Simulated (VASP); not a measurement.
# NdHf (P-6m2) in VASP: further runs, part 2 of 2

VASP 6.6.1. Earlier steps stand in the parts before.

## 3. Single point, r2SCAN, collinear spin, ferromagnetic start

The input, POSCAR:

```
NdHf
1.0
    3.3826779300      0.0000000000      0.0000000000
   -1.6913389650      2.9294850202      0.0000000000
    0.0000000000      0.0000000000      5.5923230000
Hf Nd
1 1
Direct
    0.0000000000      0.0000000000      0.5000000000
    0.6666666667      0.3333333333      0.0000000000
```

The input, INCAR.step1:

```
PREC     = Accurate       # precision mode
ENCUT    = 800            # plane-wave cutoff, eV
ISMEAR   = -1             # smearing method
SIGMA    = 0.05           # smearing width, eV
LREAL    = False          # projectors in reciprocal space
LASPH    = True           # aspherical terms in the spheres
NELM     = 200            # most SCF steps
ISPIN    = 2              # spin polarisation
MAGMOM   = 0 3            # initial moments
LMAXMIX  = 6              # l up to which the mixer works
NBANDS   = 23             # bands
GGA      = PE             # functional
ALGO     = Normal         # electronic algorithm
EDIFF    = 1E-5           # SCF threshold, eV
LWAVE    = True           # write WAVECAR
LCHARG   = False          # write CHGCAR
GGA_COMPAT= False
```

The input, INCAR.step2:

```
PREC     = Accurate       # precision mode
ENCUT    = 800            # plane-wave cutoff, eV
EDIFF    = 1E-6           # SCF threshold, eV
ISMEAR   = -1             # smearing method
SIGMA    = 0.05           # smearing width, eV
LREAL    = False          # projectors in reciprocal space
LASPH    = True           # aspherical terms in the spheres
NELM     = 200            # most SCF steps
ALGO     = Normal         # electronic algorithm
ISIF     = 2              # what is computed and relaxed
LWAVE    = False          # write WAVECAR
LCHARG   = False          # write CHGCAR
ISPIN    = 2              # spin polarisation
MAGMOM   = 0 3            # initial moments
LORBIT   = 11             # projections on sites
LMAXMIX  = 6              # l up to which the mixer works
METAGGA  = R2SCAN         # meta-GGA
LMIXTAU  = True         
NBANDS   = 23             # bands
ISTART   = 1            
GGA_COMPAT= False
```

The input, KPOINTS:

```
Automatic mesh
0
Gamma
  5 5 3
```

Potentials or basis: VASP PAW PBE potentials, release 64 (Hf_pv, Nd).

The run is started by

```sh
$ cat potpaw_PBE.64/Hf_pv/POTCAR potpaw_PBE.64/Nd/POTCAR > POTCAR
$ cp INCAR.step1 INCAR
$ mpirun -np 1 vasp_std > vasp.out
$ cp INCAR.step2 INCAR
$ mpirun -np 1 vasp_std > vasp.out
```

OUTCAR:

```text
PREC = Accurate
   ENCUT = 800
   EDIFF = 1E-6
   ISMEAR = -1
   LREAL = False
   LASPH = True
   NELM = 200
   ISIF = 2
   ISPIN = 2
   LORBIT = 11
   METAGGA = R2SCAN
   ISTART = 1

 ion  position               nearest neighbor table
   1  0.000  0.000  0.500-   2 3.41   2 3.41   2 3.41   2 3.41   2 3.41   2 3.41
   2  0.667  0.333  0.000-   1 3.41   1 3.41   1 3.41   1 3.41   1 3.41   1 3.41

  LATTYP: Found a hexagonal cell.
 ALAT       =     3.3826779300
 C/A-ratio  =     1.6532236044

  Lattice vectors:

 A1 = (   3.3826779300,   0.0000000000,   0.0000000000)
 A2 = (  -1.6913389650,   2.9294850202,   0.0000000000)
 A3 = (   0.0000000000,   0.0000000000,   5.5923230000)

Analysis of symmetry for initial positions (statically):
=====================================================================
 Subroutine PRICEL returns:
 Original cell was already a primitive cell.

 Routine SETGRP: Setting up the symmetry group for a
 hexagonal supercell.

 Subroutine GETGRP returns: Found 12 space group operations
 (whereof 12 operations were pure point group operations)
 out of a pool of 24 trial point group operations.

The static configuration has the point symmetry D_3h.

Analysis of symmetry for dynamics (positions and initial velocities):
=====================================================================
 Subroutine PRICEL returns:
 Original cell was already a primitive cell.

 Routine SETGRP: Setting up the symmetry group for a
 hexagonal supercell.

 Subroutine GETGRP returns: Found 12 space group operations
 (whereof 12 operations were pure point group operations)
 out of a pool of 24 trial point group operations.

The dynamic configuration has the point symmetry D_3h.

Analysis of structural, dynamic, and magnetic symmetry:
=====================================================================
 Subroutine PRICEL returns:
 Original cell was already a primitive cell.

 Routine SETGRP: Setting up the symmetry group for a
 hexagonal supercell.

 Subroutine GETGRP returns: Found 12 space group operations
 (whereof 12 operations were pure point group operations)
 out of a pool of 24 trial point group operations.

The overall configuration has the point symmetry D_3h.

 Subroutine INISYM returns: Found 12 space group operations
 (whereof 12 operations are pure point group operations),
 and found     1 'primitive' translations

----------------------------------------------------------------------------------------

                                     Primitive cell

  volume of cell :      55.4171

  direct lattice vectors                    reciprocal lattice vectors
     3.382677930  0.000000000  0.000000000     0.295623769  0.170678463  0.000000000
    -1.691338965  2.929485020  0.000000000     0.000000000  0.341356926  0.000000000
     0.000000000  0.000000000  5.592323000     0.000000000  0.000000000  0.178816567

  length of vectors
     3.382677930  3.382677930  5.592323000     0.341356926  0.341356926  0.178816567

  position of ions in fractional coordinates (direct lattice)
     0.000000000  0.000000000  0.500000000
     0.666666667  0.333333333  0.000000000

  ion indices of the primitive-cell ions
   primitive index   ion index
[... 51 lines left out ...]
   ISTART =      1    job   : 0-new  1-cont  2-samecut
   ICHARG =      0    charge: 1-file 2-atom 10-const
   ISPIN  =      2    spin polarized calculation?
   LNONCOLLINEAR =      F non collinear calculations
   LSORBIT =      F    spin-orbit coupling
   LASPH  =      T    aspherical Exc in radial PAW
   ENCUT  =  800.0 eV  58.80 Ry    7.67 a.u.   7.80  7.80 12.90*2*pi/ulx,y,z
   NELM   =    200;   NELMIN=  2; NELMDL=  0     # of ELM steps
   EDIFF  = 0.1E-05   stopping-criterion for ELM
   LREAL  =      F    real-space projection
   EDIFFG = 0.1E-04   stopping-criterion for IOM
   NSW    =      0    number of steps for IOM
   IBRION =     -1    ionic relax: 0-MD 1-quasi-New 2-CG
   NFREE  =      0    steps in history (QN), initial steepest desc. (CG)
   ISIF   =      2    stress and relaxation
   ISYM   =      2    0-nonsym 1-usesym 2-fastsym
   POTIM  = 0.5000    time-step for ionic-motion
   TEBEG  =    0.0;   TEEND  =   0.0 temperature during run
   PSTRESS=    0.0 pullay stress
   NELECT =      24.0000    total number of electrons
   NUPDOWN=      -1.0000    fix difference up-down
   EMIN   =  10.00;   EMAX   =-10.00  energy-range for DOS
   EFERMI =   0.00;   METHOD = LEGACY
   ISMEAR =    -1;   SIGMA  =   0.05  broadening in eV -4-tet -1-fermi 0-gaus
   EFERMI_NEDOS =   21; number of points for ismear=-14 and -15
   IALGO  =     38    algorithm
   IMIX   =      4    mixing-type and parameters
     AMIX     =   0.40;   BMIX     =  1.00
     AMIX_MAG =   1.60;   BMIX_MAG =  1.00
  volume/ion in A,a.u.               =      27.71       186.99
  Fermi-wavevector in a.u.,A,eV,Ry     =   1.238598  2.340612 20.873052  1.534126
  Thomas-Fermi vector in A             =   2.373117
   LORBIT       =     11    0 simple, 1 ext, 2 COOP (PROOUT), +10 PAW based schemes
   METAGGA = R2SCAN    functional components
   LHFCALC =     F    Hartree Fock is set to
   AEXX    =    0.0000 exact exchange contribution
   IVDW    =     0    specifies the selected vdW correction
   LEPSILON=     F    determine dielectric tensor
   LRPA    =     F    only Hartree local field effects (RPA)
 spin polarized calculation
  energy-cutoff  :      800.00
  volume of cell :       55.42
 maximum number of plane-waves:      2858
 NGX is ok and might be reduce to    32

 number of electron      24.0000001 magnetization       3.3848033

 Free energy of the ion-electron system (eV)
  ---------------------------------------------------
  ext. energy  EPLUGINS =         0.00000000
  ---------------------------------------------------
  free energy    TOTEN  =       -77.61771227 eV

  energy without entropy =      -77.58805358  energy(sigma->0) =      -77.60288292

 E-fermi :   4.6877     XC(G=0): -11.3730

 val. band max:        4.6560576487   @ k =   0.2000   0.0000   0.0000
 cond. band min:       4.7027298380   @ k =   0.2000   0.0000   0.3333
 fundamental gap:      0.0466721893
 Fermi energy:         4.6877034335

 spin component 1

 k-point     1 :       0.0000    0.0000    0.0000
  band No.  band energies     occupation
      1     -33.9222      1.00000
      2     -27.1948      1.00000
      3     -26.9423      1.00000
      4     -26.9423      1.00000
      5     -14.5709      1.00000
      6     -13.8092      1.00000
[... 249 lines left out ...]
     22       8.6945      0.00000
     23      10.0677      0.00000
 Fermi energy:         4.6877034335

 spin component 2

 k-point     1 :       0.0000    0.0000    0.0000
  band No.  band energies     occupation
      1     -32.2459      1.00000
      2     -27.3117      1.00000
      3     -27.0294      1.00000
      4     -27.0294      1.00000
      5     -13.3314      1.00000
      6     -12.5386      1.00000
[... 249 lines left out ...]
     22       9.3878      0.00000
     23      10.1612      0.00000

------------------------ aborting loop because EDIFF is reached ----------------------------------------

  FORCE on cell =-STRESS in cart. coord.  units (eV):
  Direction    XX          YY          ZZ          XY          YZ          ZX
  --------------------------------------------------------------------------------------
  -------------------------------------------------------------------------------------
  Total       -0.5488742     -0.5488742     -1.3532304     -0.0000000      0.0000000      0.0000000
  in kB      -15.8686230    -15.8686230    -39.1235402     -0.0000000      0.0000000      0.0000000
  external PRESSURE =     -23.6202620 kB  Pullay stress =       0.0000000 kB

 VOLUME and BASIS-vectors are now :
 -----------------------------------------------------------------------------
  energy-cutoff  :      800.00
  volume of cell :       55.42
      direct lattice vectors                 reciprocal lattice vectors
     3.382677930  0.000000000  0.000000000     0.295623769  0.170678463  0.000000000
    -1.691338965  2.929485020  0.000000000     0.000000000  0.341356926  0.000000000
     0.000000000  0.000000000  5.592323000     0.000000000  0.000000000  0.178816567

 POSITION                                       TOTAL-FORCE (eV/Angst)
 -----------------------------------------------------------------------------------
      0.00000      0.00000      2.79616         0.000000     -0.000000      0.000000
      1.69134      0.97650      0.00000        -0.000000      0.000000      0.000000
 -----------------------------------------------------------------------------------
    total drift:                               -0.000000      0.000000     -0.000000

  FREE ENERGIE OF THE ION-ELECTRON SYSTEM (eV)
  ---------------------------------------------------
  free  energy   TOTEN  =       -77.6177122664 eV

  energy  without entropy=      -77.5880535756  energy(sigma->0) =      -77.60288292

 total charge

# of ion       s       p       d       f       tot
--------------------------------------------------
    1        0.397   6.282   1.407   0.000   8.087
    2        2.044   5.268   0.684   3.136  11.131
--------------------------------------------------
tot          2.441  11.550   2.091   3.136  19.218

 magnetization (x)

# of ion       s       p       d       f       tot
--------------------------------------------------
    1       -0.008  -0.011  -0.137   0.000  -0.157
    2       -0.010  -0.221   0.176   3.029   2.973
--------------------------------------------------
tot         -0.018  -0.233   0.039   3.029   2.817
```

Wall time 4.8 min (1 thread of Intel Xeon 8259CL, shared host); peak memory 0.33 GiB.

Results:

```
Free energy                                           : -77.6177 eV
Pressure                                              : -2.4 GPa
Net moment                                            : 3.38 μB per cell
Site moments                                          : Hf -0.16; Nd +2.97 μB
Valence electrons inside the program's atomic spheres : Hf 8.09; Nd 11.13
```

Stress tensor (GPa, compression positive):
```
-1.59  0.00  0.00
 0.00 -1.59  0.00
 0.00  0.00 -3.91
```

Levels at points of the mesh, in eV from the Fermi level:
Spin up:
```csv
k point,band 11,band 12,band 13,band 14,band 15,band 16
"(0.00, 0.00, 0.00)",-1.39,-1.29,0.27,0.46,0.46,1.05
```
Spin down:
```
           k point  band 6  band 7  band 8  band 9  band 10  band 11  band 12  band 13  band 14  band 15
(0.00, 0.00, 0.00)  -17.23  -17.23   -5.70   -1.70     1.53     1.60     1.66     1.66     2.05     2.05
```

Caveat: the k points lie up to 0.43 Å⁻¹ apart; the magnetic or orbital state may not be the lowest; the PAW data sets were made with another functional, which shifts forces and pressure a little; spin-orbit coupling is left out, which moves the levels of the heavy elements; semilocal functionals describe open f shells poorly, which spoils levels, moments and volumes. The state reached can hang on the start; a lower one may exist.
